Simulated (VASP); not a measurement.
TiO3, 8 atoms in the cell. Symmetry: P6_3/mmc, No. 194, hexagonal system. The conventional cell has a = 4.376 Å, b = 4.376 Å, c = 3.998 Å, α = 90.00°, β = 90.00°, γ = 120.00°. Ti (site symmetry -6m2) has 12 O at 2.19 to 2.33 Å within 2.9 Å. O (site symmetry mm2) has 8 O at 2.06 to 2.41 Å and 4 Ti at 2.19 to 2.33 Å within 2.7 Å. 

```yaml
Program: VASP 6.6.1
Task: single point
Functional: PBE
Potentials_or_basis: VASP PAW PBE potentials, release 64 (Ti_sv, O)
Cutoff: 520 eV
k_mesh: 12 × 12 × 10
Occupations: gaussian, width 0.1 eV
Spin: no spin polarisation
Dipole_correction: no
Further_INCAR_settings: ALGO = Normal; EDIFF = 1e-07; NBANDS = 40
```

Potentials or basis: VASP PAW PBE potentials, release 64 (Ti_sv, O).

Run with:

```bash
$ cat potpaw_PBE.64/Ti_sv/POTCAR potpaw_PBE.64/O/POTCAR > POTCAR
$ mpirun -np 1 vasp_std > vasp.out
```

Hardware: 1 thread of AMD EPYC 7R13 Processor (Zen 3) (shared host).

How long does it take, and how much memory?

Run time: 6.5 min on 1 thread of AMD EPYC 7R13 Processor (Zen 3), with other jobs on the host, peak memory 0.32 GiB. Counts: scf iterations 22, k points 114.
